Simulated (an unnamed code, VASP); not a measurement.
# Two plane-wave programs on Sc2Si3

```
Sc Si
1.0
     3.92443    0.00000    0.00000
    -1.96221    3.39866    0.00000
     0.00000    0.00000    6.10577
Sc Si
2 3
Direct
  0.33333 0.66667 0.24500
  0.66667 0.33333 0.75500
  0.00000 0.00000 0.00000
  0.33333 0.66667 0.64500
  0.66667 0.33333 0.35500
```

Alike in both runs: task single point; functional PBE; k mesh 6 × 6 × 4; occupations gaussian, width 0.1 eV; no spin polarisation.

|  | VASP | unnamed code |
| --- | --- | --- |
| version | VASP 6.6.1 | unnamed code |
| potentials or method | VASP PAW PBE potentials, release 64 (Sc_sv, Si) | scalar-relativistic, plane waves, PAW |
| plane-wave cutoff (eV) | 520 | 420 |
| valence electrons in the cell | 34 | 34 |

The unnamed code gave:

* gap on the k mesh at the Fermi level (eV): none
* pressure (GPa): 26.9
* traceless stress, the component that is largest in VASP (GPa): -10.66
* rms of the force components (eV/Å): 1.396

**Question.** Estimate VASP's values.

**Answer.** gap on the k mesh at the Fermi level (eV): none; pressure (GPa): 27.1; traceless stress, the component that is largest in VASP (GPa): -10.64; rms of the force components (eV/Å): 1.407.

Atom by atom the forces differ by 0.011 eV/Å (rms over components). A gap of «none» marks a metal or a gap that the smearing closes.

Cost of the runs:

|  | VASP | unnamed code |
| --- | --- | --- |
| wall time | not given | 2.2 s |
| run on | 1 core | 1 thread |
| processor | AMD EPYC 9R45 (Zen 5) | Intel Xeon 6975P-C (Granite Rapids) |
| launch command | `mpirun -np 1 vasp_std > vasp.out` | `dft run input.yaml --threads 1 --pin off --max-ram 2560MiB --backend cpu --events-out ev --progress --plain --runs-dir out` |

Each time is that of a single run on a host shared with other jobs, which can slow it. A run may also have computed things that aren't shown. The unnamed code was a development build. These times show the scale of the cost.
